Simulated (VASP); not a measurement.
Si16O (a cell with a defect), 17 atoms in the cell. The cell holds a defect, 17 atoms: a = 7.679 Å, b = 7.679 Å, c = 7.679 Å, α = 60.00°, β = 60.00°, γ = 60.00°. 

* Program: VASP 6.6.1
* Task: single point
* Functional: PBE
* Potentials or basis: VASP PAW PBE potentials, release 64 (Si, O)
* Cutoff: 520 eV
* k mesh: 2 × 2 × 2
* Occupations: fermi-dirac, width 0.02 eV
* Spin: collinear spin, ferromagnetic start
* Starting moments: [0.0, 0.0, 0.0, 0.0, 0.0, 0.0, 0.0, 0.0, 0.0, 0.0, 0.0, 0.0, 0.0, 0.0, 0.0, 0.0, 1.0] μB
* Dipole correction: no
* Further INCAR settings: LREAL = Auto; ALGO = Normal; EDIFF = 1e-07; NBANDS = 53

Potentials or basis: VASP PAW PBE potentials, release 64 (Si, O).

Launch:

```bash
$ cat potpaw_PBE.64/Si/POTCAR potpaw_PBE.64/O/POTCAR > POTCAR
$ mpirun -np 1 vasp_std > vasp.out
```

Hardware: 1 thread of Intel(R) Xeon(R) 6975P-C (Granite Rapids), on a shared host.

Question: Estimate the wall time of this run.

Answer: Run time: 6.8 min on 1 thread of Intel(R) Xeon(R) 6975P-C (Granite Rapids) (shared host), peak memory 0.72 GiB. Counts: scf iterations 19, k points 8.
